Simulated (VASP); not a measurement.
# MgS (Imm2) in VASP: single point with PBEsol

Aim: the single point of MgS with PBEsol.

Program: VASP 6.6.1. These are calculated values, not measurements. Logs are shortened: lines on timing, memory, paths and dates and some standing lists are left out, and cuts for length are marked.

## 1. The cell of the first run

Symmetry: Imm2, No. 44, orthorhombic system. The conventional cell has a = 3.932 Å, b = 4.060 Å, c = 5.561 Å, α = 90.00°, β = 90.00°, γ = 90.00°. Within 3.2 Å of Mg (site symmetry mm2) lie 4 S at 2.43 to 2.44 Å. Within 3.2 Å of S (site symmetry mm2) lie 4 Mg at 2.43 to 2.44 Å.

## 2. Single point, PBEsol

INCAR

```
SYSTEM = MgS
  PREC = Accurate
  ENCUT = 600
  EDIFF = 1E-6
  ISMEAR = 0
  SIGMA = 0.02
  LREAL = .False.
  LASPH = .True.
  NELM = 120
  ALGO = Normal
  ISIF = 2
  LWAVE = .False.
  LCHARG = .False.
  GGA = PS
  NBANDS = 16
  GGA_COMPAT = .False.
```

KPOINTS

```
regular mesh
0
Gamma
  6 4 6
  0 0 0
```

POSCAR

```
MgS
1.0
    3.9320606333      0.0000000000      0.0000000000
    0.0000000000      5.5607734658      0.0000000000
    0.0000000000      0.0000000000      4.0597024580
Mg S
2 2
Direct
    0.0000000000     -0.0033231049      0.0000000000
    0.5000000000      0.4966768951      0.5000000000
    0.5000000000      0.2533231049      0.0000000000
    0.0000000000      0.7533231049      0.5000000000
```

Potentials or basis: VASP PAW PBE potentials, release 64 (Mg, S).

On the command line:

```console
$ cat potpaw_PBE.64/Mg/POTCAR potpaw_PBE.64/S/POTCAR > POTCAR
$ mpirun -np 1 vasp_std > vasp.out
```

OUTCAR:

```text
SYSTEM = MgS
   PREC = Accurate
   ENCUT = 600
   EDIFF = 1E-6
   ISMEAR = 0
   LREAL = .False.
   LASPH = .True.
   NELM = 120
   ISIF = 2
   GGA = PS

 ion  position               nearest neighbor table
   1  0.000  0.997  0.000-   3 2.43   3 2.43   4 2.44   4 2.44
   2  0.500  0.497  0.500-   4 2.43   4 2.43   3 2.44   3 2.44
   3  0.500  0.253  0.000-   1 2.43   1 2.43   2 2.44   2 2.44
   4  0.000  0.753  0.500-   2 2.43   2 2.43   1 2.44   1 2.44

  LATTYP: Found a simple orthorhombic cell.
 ALAT       =     3.9320606333
 B/A-ratio  =     1.0324618150
 C/A-ratio  =     1.4142135599

  Lattice vectors:

 A1 = (  -3.9320606333,   0.0000000000,   0.0000000000)
 A2 = (   0.0000000000,   0.0000000000,   4.0597024580)
 A3 = (   0.0000000000,   5.5607734658,   0.0000000000)

Analysis of symmetry for initial positions (statically):
=====================================================================
 Subroutine PRICEL returns following result:

  LATTYP: Found a body centered orthorhombic cell.
 ALAT       =     3.9320606333
 B/A-ratio  =     1.0324618150
 C/A-ratio  =     1.4142135599

  Lattice vectors:

 A1 = (   1.9660303167,   2.7803867329,   2.0298512290)
 A2 = (  -1.9660303166,   2.7803867329,  -2.0298512290)
 A3 = (  -1.9660303166,  -2.7803867329,   2.0298512290)

   2 primitive cells build up your supercell.

 Routine SETGRP: Setting up the symmetry group for a
 simple orthorhombic supercell.

 Subroutine GETGRP returns: Found  4 space group operations
 (whereof  4 operations were pure point group operations)
 out of a pool of  8 trial point group operations.

The static configuration has the point symmetry C_2v.

Analysis of symmetry for dynamics (positions and initial velocities):
=====================================================================
 Subroutine PRICEL returns following result:

  LATTYP: Found a body centered orthorhombic cell.
 ALAT       =     3.9320606333
 B/A-ratio  =     1.0324618150
 C/A-ratio  =     1.4142135599

  Lattice vectors:

 A1 = (   1.9660303167,   2.7803867329,   2.0298512290)
 A2 = (  -1.9660303166,   2.7803867329,  -2.0298512290)
 A3 = (  -1.9660303166,  -2.7803867329,   2.0298512290)

   2 primitive cells build up your supercell.

 Routine SETGRP: Setting up the symmetry group for a
 simple orthorhombic supercell.

 Subroutine GETGRP returns: Found  4 space group operations
 (whereof  4 operations were pure point group operations)
 out of a pool of  8 trial point group operations.

The dynamic configuration has the point symmetry C_2v.

 Subroutine INISYM returns: Found  4 space group operations
 (whereof  4 operations are pure point group operations),
 and found     2 'primitive' translations

----------------------------------------------------------------------------------------

                                     Primitive cell

  volume of cell :      44.3833

  direct lattice vectors                    reciprocal lattice vectors
     1.966030317  2.780386733  2.029851229     0.000000000  0.179831098  0.246323471
    -1.966030317  2.780386733 -2.029851229    -0.254319578  0.179831098  0.000000000
    -1.966030317 -2.780386733  2.029851229    -0.254319578  0.000000000  0.246323471

  length of vectors
     3.964356392  3.964356392  3.964356392     0.304982747  0.311476599  0.354053244

  position of ions in fractional coordinates (direct lattice)
     0.996676895  0.996676895  0.000000000
     0.253323105  0.753323105  0.500000000

  ion indices of the primitive-cell ions
   primitive index   ion index
                 1           1
                 2           4

----------------------------------------------------------------------------------------

 KPOINTS: regular mesh

Automatic generation of k-mesh.
 Grid dimensions read from file:
 generate k-points for:    6    4    6

 Generating k-lattice:

  Cartesian coordinates                     Fractional coordinates (reciprocal lattice)
     0.042386596  0.000000000  0.000000000     0.166666667  0.000000000  0.000000000
     0.000000000  0.044957775  0.000000000     0.000000000  0.250000000  0.000000000
     0.000000000  0.000000000  0.041053912     0.000000000  0.000000000  0.166666667

  Length of vectors
     0.042386596  0.044957775  0.041053912

  Shift w.r.t. Gamma in fractional coordinates (k-lattice)
     0.000000000  0.000000000  0.000000000

 Subroutine IBZKPT returns following result:
 ===========================================

 Found     48 irreducible k-points:

 Following reciprocal coordinates:
            Coordinates               Weight
  0.000000  0.000000  0.000000      1.000000
  0.166667  0.000000  0.000000      2.000000
  0.333333  0.000000  0.000000      2.000000
  0.500000  0.000000  0.000000      1.000000
  0.000000  0.250000  0.000000      2.000000
  0.166667  0.250000  0.000000      4.000000
[... 16 lines left out ...]
  0.333333  0.500000  0.166667      4.000000
  0.500000  0.500000  0.166667      2.000000
 [... further k-points ...]
   k-points           NKPTS =     48   k-points in BZ     NKDIM =     48   number of bands    NBANDS=     16
   number of dos      NEDOS =    301   number of ions     NIONS =      4
   total plane-waves  NPLWV =  49152
   dimension x,y,z NGX =    32 NGY =   48 NGZ =   32
   dimension x,y,z NGXF=    64 NGYF=   96 NGZF=   64
   ions per type =               2   2
   NGX,Y,Z   is equivalent  to a cutoff of  13.53, 14.35, 13.10 a.u.
   NGXF,Y,Z  is equivalent  to a cutoff of  27.06, 28.70, 26.21 a.u.
 SYSTEM =  MgS
   PREC   = accura    normal or accurate (medium, high low for compatibility)
   ISTART =      0    job   : 0-new  1-cont  2-samecut
   ICHARG =      2    charge: 1-file 2-atom 10-const
   ISPIN  =      1    spin polarized calculation?
   LNONCOLLINEAR =      F non collinear calculations
   LSORBIT =      F    spin-orbit coupling
   LASPH  =      T    aspherical Exc in radial PAW
   ENCUT  =  600.0 eV  44.10 Ry    6.64 a.u.   7.85 11.11  8.11*2*pi/ulx,y,z
   NELM   =    120;   NELMIN=  2; NELMDL= -5     # of ELM steps
   EDIFF  = 0.1E-05   stopping-criterion for ELM
   LREAL  =      F    real-space projection
   EDIFFG = 0.1E-04   stopping-criterion for IOM
   NSW    =      0    number of steps for IOM
   IBRION =     -1    ionic relax: 0-MD 1-quasi-New 2-CG
   NFREE  =      0    steps in history (QN), initial steepest desc. (CG)
   ISIF   =      2    stress and relaxation
   ISYM   =      2    0-nonsym 1-usesym 2-fastsym
   POTIM  = 0.5000    time-step for ionic-motion
   TEBEG  =    0.0;   TEEND  =   0.0 temperature during run
   PSTRESS=    0.0 pullay stress
   NELECT =      16.0000    total number of electrons
   NUPDOWN=      -1.0000    fix difference up-down
   EMIN   =  10.00;   EMAX   =-10.00  energy-range for DOS
   EFERMI =   0.00;   METHOD = LEGACY
   ISMEAR =     0;   SIGMA  =   0.02  broadening in eV -4-tet -1-fermi 0-gaus
   EFERMI_NEDOS =   21; number of points for ismear=-14 and -15
   IALGO  =     38    algorithm
   IMIX   =      4    mixing-type and parameters
     AMIX     =   0.40;   BMIX     =  1.00
     AMIX_MAG =   1.60;   BMIX_MAG =  1.00
  volume/ion in A,a.u.               =      22.19       149.76
  Fermi-wavevector in a.u.,A,eV,Ry     =   0.924766  1.747553 11.635583  0.855191
  Thomas-Fermi vector in A             =   2.050547
   LORBIT       =      0    0 simple, 1 ext, 2 COOP (PROOUT), +10 PAW based schemes
   GGA     = PS    functional components
   LHFCALC =     F    Hartree Fock is set to
   AEXX    =    0.0000 exact exchange contribution
   IVDW    =     0    specifies the selected vdW correction
   LEPSILON=     F    determine dielectric tensor
   LRPA    =     F    only Hartree local field effects (RPA)
 non-spin polarized calculation
 Gauss-broadening in eV      SIGMA  =   0.02
  energy-cutoff  :      600.00
  volume of cell :       88.77
 maximum number of plane-waves:      2980
 NGX is ok and might be reduce to    32

 number of electron      15.9999999 magnetization

 Free energy of the ion-electron system (eV)
  ---------------------------------------------------
  ext. energy  EPLUGINS =         0.00000000
  ---------------------------------------------------
  free energy    TOTEN  =       -17.82327286 eV

  energy without entropy =      -17.82327286  energy(sigma->0) =      -17.82327286

 E-fermi :   1.3466     XC(G=0):  -8.6632

 val. band max:        1.2296769763   @ k =   0.0000   0.0000   0.0000
 cond. band min:       4.5341260652   @ k =   0.0000   0.0000   0.0000
 fundamental gap:      3.3044490889
 Fermi energy:         1.3466008769

 k-point     1 :       0.0000    0.0000    0.0000
  band No.  band energies     occupation
      1     -10.2003      2.00000
      2      -9.2201      2.00000
      3      -1.7219      2.00000
      4      -0.1222      2.00000
      5       0.1621      2.00000
      6       1.0382      2.00000
[... 8 lines left out ...]
     15      11.8463      0.00000
     16      12.1045      0.00000

 k-point     2 :       0.1667    0.0000    0.0000
  band No.  band energies     occupation
      1     -10.0867      2.00000
      2      -9.2168      2.00000
      3      -1.5522      2.00000
      4      -0.3847      2.00000
      5      -0.0083      2.00000
      6       0.4471      2.00000
[... 8 lines left out ...]
     15      10.8779      0.00000
     16      11.5448      0.00000

 k-point     3 :       0.3333    0.0000    0.0000
  band No.  band energies     occupation
      1      -9.7953      2.00000
      2      -9.2660      2.00000
      3      -1.2990      2.00000
      4      -0.8987      2.00000
      5      -0.7068      2.00000
      6       0.2914      2.00000
[... 8 lines left out ...]
     15      10.1479      0.00000
     16      10.1613      0.00000

 k-point     4 :       0.5000    0.0000    0.0000
  band No.  band energies     occupation
      1      -9.4680      2.00000
      2      -9.4680      2.00000
      3      -1.3542      2.00000
      4      -1.3542      2.00000
      5      -0.2573      2.00000
      6      -0.2573      2.00000
[... 8 lines left out ...]
     15       9.6167      0.00000
     16       9.6167      0.00000

 k-point     5 :       0.0000    0.2500    0.0000
  band No.  band energies     occupation
      1     -10.0744      2.00000
      2      -9.3849      2.00000
      3      -1.4346      2.00000
      4       0.0192      2.00000
      5       0.2945      2.00000
      6       0.4497      2.00000
[... 8 lines left out ...]
     15      10.6472      0.00000
     16      11.2359      0.00000

 k-point     6 :       0.1667    0.2500    0.0000
  band No.  band energies     occupation
      1      -9.9716      2.00000
      2      -9.3582      2.00000
      3      -1.4524      2.00000
      4      -0.2103      2.00000
      5      -0.0599      2.00000
      6       0.1215      2.00000
[... 8 lines left out ...]
     15      10.1528      0.00000
     16      10.9829      0.00000
[... 267 lines left out ...]
 k-point    21 :       0.0000    0.5000    0.1667
  band No.  band energies     occupation
      1      -9.6892      2.00000
      2      -9.6892      2.00000
      3      -1.0949      2.00000
      4      -1.0949      2.00000
      5       0.5144      2.00000
      6       0.5144      2.00000
[... 8 lines left out ...]
     15      10.1084      0.00000
     16      10.1084      0.00000

 k-point    22 :       0.1667    0.5000    0.1667
  band No.  band energies     occupation
      1      -9.6203      2.00000
      2      -9.6203      2.00000
      3      -1.1588      2.00000
      4      -1.1588      2.00000
      5       0.0548      2.00000
      6       0.0548      2.00000
[... 8 lines left out ...]
     15      10.1045      0.00000
     16      10.1045      0.00000

 k-point    23 :       0.3333    0.5000    0.1667
  band No.  band energies     occupation
      1      -9.4738      2.00000
      2      -9.4738      2.00000
      3      -1.6193      2.00000
      4      -1.6193      2.00000
      5      -0.0295      2.00000
      6      -0.0295      2.00000
[... 8 lines left out ...]
     15       9.6730      0.00000
     16       9.6730      0.00000

 k-point    24 :       0.5000    0.5000    0.1667
  band No.  band energies     occupation
      1      -9.3955      2.00000
      2      -9.3955      2.00000
      3      -1.9245      2.00000
      4      -1.9245      2.00000
      5       0.1706      2.00000
      6       0.1706      2.00000
[... 8 lines left out ...]
     15      10.0976      0.00000
     16      10.0976      0.00000

 [... further k-points ...]

------------------------ aborting loop because EDIFF is reached ----------------------------------------

  FORCE on cell =-STRESS in cart. coord.  units (eV):
  Direction    XX          YY          ZZ          XY          YZ          ZX
  --------------------------------------------------------------------------------------
  -------------------------------------------------------------------------------------
  Total        0.9359551      0.5817402     -0.0237611      0.0000000      0.0000000      0.0000000
  in kB       16.8933579     10.5000188     -0.4288712      0.0000000      0.0000000      0.0000000
  external PRESSURE =       8.9881685 kB  Pullay stress =       0.0000000 kB

 VOLUME and BASIS-vectors are now :
 -----------------------------------------------------------------------------
  energy-cutoff  :      600.00
  volume of cell :       88.77
      direct lattice vectors                 reciprocal lattice vectors
     3.932060633  0.000000000  0.000000000     0.254319578  0.000000000  0.000000000
     0.000000000  5.560773466  0.000000000     0.000000000  0.179831098  0.000000000
     0.000000000  0.000000000  4.059702458     0.000000000  0.000000000  0.246323471

 POSITION                                       TOTAL-FORCE (eV/Angst)
 -----------------------------------------------------------------------------------
      0.00000      5.54229      0.00000         0.000000     -0.001188      0.000000
      1.96603      2.76191      2.02985         0.000000     -0.001188      0.000000
      1.96603      1.40867      0.00000        -0.000000      0.001188     -0.000000
      0.00000      4.18906      2.02985         0.000000      0.001188     -0.000000
 -----------------------------------------------------------------------------------
    total drift:                                0.000000     -0.000878     -0.000000

  FREE ENERGIE OF THE ION-ELECTRON SYSTEM (eV)
  ---------------------------------------------------
  free  energy   TOTEN  =       -17.8232728646 eV

  energy  without entropy=      -17.8232728646  energy(sigma->0) =      -17.82327286
```

It took 1.9 min on 1 thread of Intel Xeon 8481C, shared host; peak memory 0.25 GiB.

Results:

```yaml
Free_energy: -17.8233 eV
Pressure: 0.9 GPa
Band_gap_on_the_k_mesh: 3.30 eV
```

Levels at points of the mesh, in eV from the valence-band top:
```
           k point  band 4  band 5  band 6  band 7  band 8  band 9  band 10  band 11  band 12  band 13
(0.00, 0.00, 0.00)   -1.35   -1.07   -0.19   -0.06    0.00    3.30     3.56     5.43     7.63     7.87
(0.50, 0.00, 0.00)   -2.58   -1.49   -1.49   -0.58   -0.58    6.07     6.07     6.65     6.65     7.93
(0.00, 0.50, 0.00)   -1.88   -0.84   -0.84   -0.59   -0.59    4.99     4.99     6.38     6.38     8.40
(0.50, 0.50, 0.00)   -3.32   -0.55   -0.55   -0.40   -0.40    4.91     4.91     7.23     7.23     7.57
(0.00, 0.00, 0.50)   -2.60   -1.54   -1.54   -0.39   -0.39    6.26     6.26     6.70     6.70     8.00
(0.50, 0.00, 0.50)   -3.03   -1.14   -1.14   -1.13   -1.13    3.61     3.61     5.52     5.52    11.03
(0.00, 0.50, 0.50)   -3.38   -0.37   -0.37   -0.37   -0.37    5.05     5.05     7.56     7.56     7.59
(0.50, 0.50, 0.50)   -2.46   -2.01   -2.01   -1.49   -1.49    5.38     5.38     7.94     7.94     8.10
```

Caveat: the PAW data sets were made with another functional, which shifts forces and pressure a little. A k mesh can miss the band edges.
